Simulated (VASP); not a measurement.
# In2GeS2 (I4/mmm) in VASP: notebook, part 2 of 2

VASP 6.6.1. The steps go on from the part before.

## (4) Single point, PBE

File INCAR:

```
PREC     = Accurate       # precision mode
ENCUT    = 520            # plane-wave cutoff, eV
EDIFF    = 1E-6           # SCF threshold, eV
ISMEAR   = 0              # smearing method
SIGMA    = 0.1            # smearing width, eV
LREAL    = False          # projectors in reciprocal space
LASPH    = True           # aspherical terms in the spheres
NELM     = 100            # most SCF steps
ALGO     = Normal         # electronic algorithm
ISIF     = 2              # what is computed and relaxed
LWAVE    = False          # write WAVECAR
LCHARG   = True           # write CHGCAR
GGA      = PE             # functional
LELF     = True           # ELF
LVHAR    = True         
NBANDS   = 34             # bands
```

File KPOINTS:

```
Automatic mesh
0
Gamma
  6 6 6
```

File POSCAR:

```
In2GeS2
1.0
   -2.6294017446      2.6294017446      4.3275651761
    2.6294017446     -2.6294017446      4.3275651761
    2.6294017446      2.6294017446     -4.3275651761
In Ge S
2 1 2
Direct
    0.8373304209      0.8373304209      0.0000000000
    0.1626695791      0.1626695791      0.0000000000
    0.5000000000      0.5000000000      0.0000000000
    0.7500000000      0.2500000000      0.5000000000
    0.2500000000      0.7500000000      0.5000000000
```

The run is started by

```
$ cat potpaw_PBE.64/In_d/POTCAR potpaw_PBE.64/Ge_d/POTCAR potpaw_PBE.64/S/POTCAR > POTCAR
$ mpirun -np 1 vasp_std > vasp.out
```

It took 2.9 min on 1 thread of Intel Xeon Platinum 8259CL at 2.50GHz (Skylake/Cascade Lake), shared host; peak memory 0.31 GiB.

Results (log left out):

- Free energy: -17.5642 eV
- Pressure: 0.1 GPa
- Largest force: 0.032 eV/Å
- Band gap on the k mesh: zero (bands 26 and 27 overlap by 1.04 eV)

Forces in eV/Å, atoms in the order of the input:
```
In   0.000  0.000  0.032
In   0.000  0.000 -0.032
Ge   0.000  0.000  0.000
S    0.000  0.000  0.000
S    0.000  0.000  0.000
```

Stress tensor (GPa, compression positive):
```
 0.22  0.00  0.00
 0.00  0.22  0.00
 0.00  0.00 -0.26
```

Levels at points of the mesh, in eV from the Fermi level:
| k point | band 24 | band 25 | band 26 | band 27 | band 28 | band 29 |
| --- | --- | --- | --- | --- | --- | --- |
| (0.00, 0.00, 0.00) | -2.97 | -2.97 | -2.72 | -0.62 | -0.62 | 0.87 |
| (0.50, 0.00, 0.00) | -2.53 | -1.22 | 0.05 | 0.42 | 0.80 | 1.08 |
| (0.50, 0.50, 0.00) | -1.72 | -1.51 | -0.81 | 0.35 | 1.43 | 2.48 |
| (0.50, 0.50, 0.50) | -2.68 | -1.83 | -0.91 | 1.05 | 1.05 | 2.20 |

Caveat: spin-orbit coupling is left out, which moves the levels of the heavy elements.

## (5) Relaxation of cell and atoms, PBE

This run uses another cell than the first one, of 28.72 Å³/atom.

File INCAR:

```
SYSTEM = In2GeS2
  PREC = Accurate
  ENCUT = 600
  EDIFF = 1E-7
  ISMEAR = 0
  SIGMA = 0.1
  LREAL = .False.
  LASPH = .True.
  NELM = 60
  ALGO = Normal
  ISIF = 3
  LWAVE = .False.
  LCHARG = .False.
  GGA = PE
  IBRION = 2
  NSW = 90
  EDIFFG = -0.04
```

File KPOINTS:

```
Automatic mesh
0
Gamma
  4 4 4
  0 0 0
```

File POSCAR:

```
In2GeS2
1.0
   -2.7300153500      2.7300153500      4.8172670800
    2.7300153500     -2.7300153500      4.8172670800
    2.7300153500      2.7300153500     -4.8172670800
In Ge S
2 1 2
Direct
    0.7997564100      0.7997564100      0.0000000000
    0.2002435900      0.2002435900      0.0000000000
    0.5000000000      0.5000000000      0.0000000000
    0.7500000000      0.2500000000      0.5000000000
    0.2500000000      0.7500000000      0.5000000000
```

Potentials or basis: VASP PAW PBE potentials, release 64 (In_d, Ge_d, S).

The run is started by

```
$ cat potpaw_PBE.64/In_d/POTCAR potpaw_PBE.64/Ge_d/POTCAR potpaw_PBE.64/S/POTCAR > POTCAR
$ mpirun -np 1 vasp_std > vasp.out
```

OUTCAR:

```text
SYSTEM = In2GeS2
   PREC = Accurate
   ENCUT = 600
   EDIFF = 1E-7
   ISMEAR = 0
   LREAL = .False.
   LASPH = .True.
   NELM = 60
   ISIF = 3
   GGA = PE
   IBRION = 2
   NSW = 90
   EDIFFG = -0.04

 ion  position               nearest neighbor table
   1  0.800  0.800  0.000-   4 2.77   5 2.77   4 2.77   5 2.77   3 2.89   2 3.86   2 3.98   2 3.98
                             2 3.98   2 3.98
   2  0.200  0.200  0.000-   4 2.77   5 2.77   4 2.77   5 2.77   3 2.89   1 3.86   1 3.98   1 3.98
                             1 3.98   1 3.98
   3  0.500  0.500  0.000-   1 2.89   2 2.89
   4  0.750  0.250  0.500-   1 2.77   2 2.77   1 2.77   2 2.77
   5  0.250  0.750  0.500-   1 2.77   2 2.77   1 2.77   2 2.77

  LATTYP: Found a body centered tetragonal cell.
 ALAT       =     5.4600307000
 C/A-ratio  =     1.7645567744

  Lattice vectors:

 A1 = (  -2.7300153500,   2.7300153500,   4.8172670800)
 A2 = (   2.7300153500,  -2.7300153500,   4.8172670800)
 A3 = (   2.7300153500,   2.7300153500,  -4.8172670800)

Analysis of symmetry for initial positions (statically):
=====================================================================
 Subroutine PRICEL returns:
 Original cell was already a primitive cell.

 Routine SETGRP: Setting up the symmetry group for a
 body centered tetragonal supercell.

 Subroutine GETGRP returns: Found 16 space group operations
 (whereof 16 operations were pure point group operations)
 out of a pool of 16 trial point group operations.

The static configuration has the point symmetry D_4h.

Analysis of symmetry for dynamics (positions and initial velocities):
=====================================================================
 Subroutine PRICEL returns:
 Original cell was already a primitive cell.

 Routine SETGRP: Setting up the symmetry group for a
 body centered tetragonal supercell.

 Subroutine GETGRP returns: Found 16 space group operations
 (whereof 16 operations were pure point group operations)
 out of a pool of 16 trial point group operations.

The dynamic configuration has the point symmetry D_4h.

 Subroutine INISYM returns: Found 16 space group operations
 (whereof 16 operations are pure point group operations),
 and found     1 'primitive' translations

----------------------------------------------------------------------------------------

                                     Primitive cell

  volume of cell :     143.6121

  direct lattice vectors                    reciprocal lattice vectors
    -2.730015350  2.730015350  4.817267080     0.000000000  0.183149153  0.103793290
     2.730015350 -2.730015350  4.817267080     0.183149153  0.000000000  0.103793290
     2.730015350  2.730015350 -4.817267080     0.183149153  0.183149153  0.000000000

  length of vectors
     6.173494128  6.173494128  6.173494128     0.210515224  0.210515224  0.259012017

  position of ions in fractional coordinates (direct lattice)
     0.799756410  0.799756410  0.000000000
     0.200243590  0.200243590  0.000000000
     0.500000000  0.500000000  0.000000000
     0.750000000  0.250000000  0.500000000
     0.250000000  0.750000000  0.500000000

  ion indices of the primitive-cell ions
   primitive index   ion index
                 1           1
                 2           2
[... 52 lines left out ...]
   NGXF,Y,Z  is equivalent  to a cutoff of  26.93, 26.93, 26.93 a.u.
 SYSTEM =  In2GeS2
   PREC   = accura    normal or accurate (medium, high low for compatibility)
   ISTART =      0    job   : 0-new  1-cont  2-samecut
   ICHARG =      2    charge: 1-file 2-atom 10-const
   ISPIN  =      1    spin polarized calculation?
   LNONCOLLINEAR =      F non collinear calculations
   LSORBIT =      F    spin-orbit coupling
   LASPH  =      T    aspherical Exc in radial PAW
   ENCUT  =  600.0 eV  44.10 Ry    6.64 a.u.  12.33 12.33 12.33*2*pi/ulx,y,z
   NELM   =     60;   NELMIN=  2; NELMDL= -5     # of ELM steps
   EDIFF  = 0.1E-06   stopping-criterion for ELM
   LREAL  =      F    real-space projection
   EDIFFG = -.4E-01   stopping-criterion for IOM
   NSW    =     90    number of steps for IOM
   IBRION =      2    ionic relax: 0-MD 1-quasi-New 2-CG
   NFREE  =      1    steps in history (QN), initial steepest desc. (CG)
   ISIF   =      3    stress and relaxation
   ISYM   =      2    0-nonsym 1-usesym 2-fastsym
   POTIM  = 0.5000    time-step for ionic-motion
   TEBEG  =    0.0;   TEEND  =   0.0 temperature during run
   PSTRESS=    0.0 pullay stress
   NELECT =      52.0000    total number of electrons
   NUPDOWN=      -1.0000    fix difference up-down
   EMIN   =  10.00;   EMAX   =-10.00  energy-range for DOS
   EFERMI =   0.00;   METHOD = LEGACY
   ISMEAR =     0;   SIGMA  =   0.10  broadening in eV -4-tet -1-fermi 0-gaus
   EFERMI_NEDOS =   21; number of points for ismear=-14 and -15
   IALGO  =     38    algorithm
   IMIX   =      4    mixing-type and parameters
     AMIX     =   0.40;   BMIX     =  1.00
     AMIX_MAG =   1.60;   BMIX_MAG =  1.00
  volume/ion in A,a.u.               =      28.72       193.83
  Fermi-wavevector in a.u.,A,eV,Ry     =   1.166843  2.205013 18.524630  1.361522
  Thomas-Fermi vector in A             =   2.303351
   LORBIT       =      0    0 simple, 1 ext, 2 COOP (PROOUT), +10 PAW based schemes
   GGA     = PE    functional components
   LHFCALC =     F    Hartree Fock is set to
   AEXX    =    0.0000 exact exchange contribution
   IVDW    =     0    specifies the selected vdW correction
   LEPSILON=     F    determine dielectric tensor
   LRPA    =     F    only Hartree local field effects (RPA)
 conjugate gradient relaxation of ions
 non-spin polarized calculation
 Gauss-broadening in eV      SIGMA  =   0.10
  energy-cutoff  :      600.00
  volume of cell :      143.61
 maximum number of plane-waves:      4844
 NGX is ok and might be reduce to    50

--------------------------------------- Ionic step        1  -------------------------------------------

 number of electron      51.9999985 magnetization

 Free energy of the ion-electron system (eV)
  ---------------------------------------------------
  ext. energy  EPLUGINS =         0.00000000
  ---------------------------------------------------
  free energy    TOTEN  =       -16.82066028 eV

  energy without entropy =      -16.79674714  energy(sigma->0) =      -16.80870371

------------------------ aborting loop because EDIFF is reached ----------------------------------------

  FORCE on cell =-STRESS in cart. coord.  units (eV):
  Direction    XX          YY          ZZ          XY          YZ          ZX
  --------------------------------------------------------------------------------------
  -------------------------------------------------------------------------------------
  Total       -1.4955195     -1.4955195     -3.8142049      0.0000000      0.0000000      0.0000000
  in kB      -16.6844451    -16.6844451    -42.5523654      0.0000000      0.0000000      0.0000000
  external PRESSURE =     -25.3070852 kB  Pullay stress =       0.0000000 kB
[... 26 lines left out ...]
--------------------------------------- Ionic step        2  -------------------------------------------

 number of electron      52.0000014 magnetization

 E-fermi :   4.5401     XC(G=0):  -9.1907

 val. band max:        4.5305108909   @ k =   0.5000   0.0000   0.0000
 cond. band min:       4.7779999531   @ k =   0.2500   0.0000   0.0000
 fundamental gap:      0.2474890622
 Fermi energy:         4.5401295797

 k-point     1 :       0.0000    0.0000    0.0000
  band No.  band energies     occupation
      1     -20.9728      2.00000
      2     -20.9707      2.00000
      3     -20.8020      2.00000
      4     -20.8020      2.00000
      5     -20.7599      2.00000
      6     -10.2530      2.00000
[... 502 lines left out ...]
  FREE ENERGIE OF THE ION-ELECTRON SYSTEM (eV)
  ---------------------------------------------------
  free  energy   TOTEN  =       -17.0059745777 eV

  energy  without entropy=      -16.9861037775  energy(sigma->0) =      -16.99603918

[... ionic steps 4 to 14 ...]

--------------------------------------- Ionic step       15  -------------------------------------------

 number of electron      52.0000005 magnetization

------------------------ aborting loop because EDIFF is reached ----------------------------------------
[... 73 lines left out ...]
--------------------------------------- Ionic step       17  -------------------------------------------

 number of electron      52.0000002 magnetization

 Free energy of the ion-electron system (eV)
  ---------------------------------------------------
  ext. energy  EPLUGINS =         0.00000000
  ---------------------------------------------------
  free energy    TOTEN  =       -17.60987241 eV

  energy without entropy =      -17.60434707  energy(sigma->0) =      -17.60710974

 E-fermi :   5.8726     XC(G=0):  -9.8124

 val. band max:        5.7652888977   @ k =  -0.2500   0.5000   0.2500
 cond. band min:       6.0074589717   @ k =  -0.2500  -0.2500   0.2500
 fundamental gap:      0.2421700740
 Fermi energy:         5.8726450623

 k-point     1 :       0.0000    0.0000    0.0000
  band No.  band energies     occupation
      1     -19.7633      2.00000
      2     -19.7604      2.00000
      3     -19.6882      2.00000
      4     -19.6882      2.00000
      5     -19.6736      2.00000
      6      -9.1488      2.00000
[... 463 lines left out ...]
  FREE ENERGIE OF THE ION-ELECTRON SYSTEM (eV)
  ---------------------------------------------------
  free  energy   TOTEN  =       -17.6098724097 eV

  energy  without entropy=      -17.6043470704  energy(sigma->0) =      -17.60710974

 reached required accuracy - stopping structural energy minimisation
```

Wall time 30 min (1 thread of Intel Xeon Platinum 8259CL at 2.50GHz (Skylake/Cascade Lake), shared host); peak memory 0.42 GiB.

What came out:

```
Free energy                           : -17.6099 eV
Relaxed volume                        : 23.92 Å³/atom
Relaxed cell                          : a = 5.721 Å, b = 5.721 Å, c = 5.721 Å, α = 125.53°, β = 125.53°, γ = 80.67°
Space group after relaxing (to 0.1 Å) : I4/mmm (No. 139)
Energy gained by relaxing             : 157.8 meV/atom
Ionic steps                           : 17
Pressure after relaxing               : 0.1 GPa
Largest force after relaxing          : 0.029 eV/Å
Band gap on the k mesh                : zero (bands 26 and 27 overlap by 1.12 eV)
```

Forces on the atoms (eV/Å):
```
In   0.000  0.000 -0.029
In   0.000  0.000  0.029
Ge   0.000  0.000  0.000
S    0.000  0.000  0.000
S    0.000  0.000  0.000
```

The path:
| step | energy change (eV) | largest force (eV/Å) | pressure (GPa) | volume (Å³) |
| --- | --- | --- | --- | --- |
| 1 | 0.0000 | 0.3072 | -2.53 | 143.61 |
| 2 | -0.1475 | 0.7894 | -0.63 | 134.36 |
| 3 | -0.1853 | 1.1710 | 1.13 | 128.23 |
| 4 | -0.3031 | 1.3548 | 1.36 | 125.60 |
| 5 | -0.5630 | 1.3016 | 3.02 | 117.60 |
| 6 | -0.6899 | 0.3657 | 1.09 | 120.00 |
| 7 | -0.6969 | 0.0598 | 0.62 | 120.71 |
| 8 | -0.7253 | 0.1359 | 0.07 | 121.59 |
| 9 | -0.7408 | 0.2443 | -0.54 | 122.73 |
| 10 | -0.7415 | 0.2717 | -0.66 | 122.98 |
| 11 | -0.7525 | 0.2715 | -0.37 | 121.85 |
| 12 | -0.7696 | 0.2786 | 0.80 | 118.45 |
| 13 | -0.7782 | 0.1931 | 0.66 | 118.60 |
| 14 | -0.7873 | 0.1218 | 0.35 | 118.97 |
| 15 | -0.7876 | 0.0570 | 0.39 | 118.90 |
| 16 | -0.7876 | 0.0709 | 0.39 | 118.92 |
| 17 | -0.7892 | 0.0290 | 0.09 | 119.61 |

Final structure:
```cif
data_structure
_symmetry_space_group_name_H-M 'P 1'
_symmetry_Int_Tables_number 1
_cell_length_a 5.7212
_cell_length_b 5.7212
_cell_length_c 5.7212
_cell_angle_alpha 125.526
_cell_angle_beta 125.526
_cell_angle_gamma 80.669
_cell_volume 119.61
loop_
_atom_site_label
_atom_site_type_symbol
_atom_site_fract_x
_atom_site_fract_y
_atom_site_fract_z
_atom_site_occupancy
In1 In 0.84057 0.84057 0.00000 1
In2 In 0.15943 0.15943 0.00000 1
Ge1 Ge 0.50000 0.50000 0.00000 1
S1 S 0.75000 0.25000 0.50000 1
S2 S 0.25000 0.75000 0.50000 1
```

Caveat: the volume moved by over 15 % at a fixed basis, so the end points are rough; spin-orbit coupling is left out, which moves the levels of the heavy elements.

## (6) Overview

| task | cell | k mesh | cutoff (eV) | gap on the mesh (eV) | pressure (GPa) | largest force (eV/Å) |
| --- | --- | --- | --- | --- | --- | --- |
| single point | a = 5.727 Å, angles 125.5, 125.5, 80.6°, 5 atoms, atomic positions A | 4 × 4 × 4 | 520 | none | -0.1 | 0.02 |
| single point | a = 6.173 Å, angles 127.5, 127.5, 77.4°, 5 atoms, atomic positions B | 4 × 4 × 4 | 520 | none | -2.6 | 0.31 |
| single point | a = 5.706 Å, angles 125.1, 125.1, 81.3°, 5 atoms, atomic positions C | 6 × 6 × 6 | 520 | none | 0.1 | 0.03 |
| relaxation of cell and atoms | relaxed from a = 6.173 Å, angles 127.5, 127.5, 77.4°, 5 atoms, atomic positions B | 4 × 4 × 4 | 600 | none | 0.1 | 0.03 |

Alike in all rows: level PBE; potentials or basis VASP PAW PBE potentials, release 64 (In_d, Ge_d, S); no spin polarisation; smearing gaussian 0.1 eV.

Caveats: spin-orbit coupling is left out, which moves the levels of the heavy elements; the volume moved by over 15 % at a fixed basis, so the end points are rough (at least some runs).

Absolute energies hang on the potentials; compare differences alone.

The gap in the log of VASP goes by the Fermi energy; the results here count the filled bands.